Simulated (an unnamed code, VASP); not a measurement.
# One calculation of Bi3Te2, two programs

File INCAR:

```
SYSTEM = Bi3Te2
PREC = Accurate
ENCUT = 520
EDIFF = 1E-6
ISMEAR = 0
SIGMA = 0.1
LREAL = .False.
LASPH = .True.
NELM = 80
ALGO = Fast
ISIF = 2
LWAVE = .False.
LCHARG = .True.
GGA = PE
LELF = .True.
LVHAR = .True.
NBANDS = 36
```

KPOINTS

```
regular mesh
0
Gamma
  6 6 4
  0 0 0
```

POSCAR

```
Bi3Te2
1.0
    4.8589504702      0.0000000000      0.0000000000
   -2.4294752351      4.2079745429      0.0000000000
    0.0000000000      0.0000000000      7.5597376605
Bi Te
3 2
Direct
    0.0000000000      0.0000000000      0.0000000000
    0.3333333333      0.6666666667      0.6450000000
    0.6666666667      0.3333333333      0.3550000000
    0.3333333333      0.6666666667      0.2450000000
    0.6666666667      0.3333333333      0.7550000000
```

Input for the unnamed code:

```yaml
crystal:
  lattice:
    - [4.8589504702, 0.0, 0.0]
    - [-2.4294752351, 4.2079745429, 0.0]
    - [0.0, 0.0, 7.5597376605]
  atoms:
    - { symbol: Bi, position: [0.0, 0.0, 0.0] }
    - { symbol: Bi, position: [0.3333333333, 0.6666666667, 0.645] }
    - { symbol: Bi, position: [0.6666666667, 0.3333333333, 0.355] }
    - { symbol: Te, position: [0.3333333333, 0.6666666667, 0.245] }
    - { symbol: Te, position: [0.6666666667, 0.3333333333, 0.755] }
basis:
  ecutwfc: 420
kpoints:
  mp_grid: { grid: [6, 6, 4] }
hamiltonian:
  xc: pbe
scf:
  occupations: { method: gaussian, width: 0.1 }
  lower_state_search: "off"
output:
  forces: true
  stress: true
  eigenvalues: true
```

Alike in both runs: task single point; functional PBE; k mesh 6 × 6 × 4; occupations gaussian, width 0.1 eV; no spin polarisation.

```csv
,VASP,unnamed code
version,VASP 6.6.1,unnamed code
potentials or method,"VASP PAW PBE potentials, release 64 (Bi_d, Te)","scalar-relativistic, plane waves, PAW"
plane-wave cutoff (eV),520,420
valence electrons in the cell,57,77
```

```csv
,VASP,unnamed code,unnamed code less VASP
gap on the k mesh at the Fermi level (eV),none,none,-
pressure (GPa),11.2,11.2,+0.05
"traceless stress, the component that is largest in VASP (GPa)",-2.48,-2.49,-0.003
rms of the force components (eV/Å),0.728,0.727,-0.0009
```

Atom by atom the forces differ by 0.001 eV/Å (rms over components). A gap of «none» marks a metal or a gap that the smearing closes. VASP's potentials hold 57 valence electrons a cell and the unnamed code's 77, so a difference there can come from the potentials and not from the codes.

Neither program's run includes spin-orbit coupling.

Time and hardware:

|  | unnamed code | VASP |
| --- | --- | --- |
| wall time | 4.9 s | not given |
| run on | 1 thread | 1 core |
| processor | Intel Xeon 6975P-C (Granite Rapids) | Intel Xeon 6975P-C (Granite Rapids) |
| launch command | `dft run input.yaml --threads 1 --pin off --max-ram 2560MiB --backend cpu --events-out ev --progress --plain --runs-dir out` | `mpirun -np 1 vasp_std > vasp.out` |

Each run was timed once on a shared host, so it is rough. A time includes anything else that the run computed. The unnamed code was a development build.
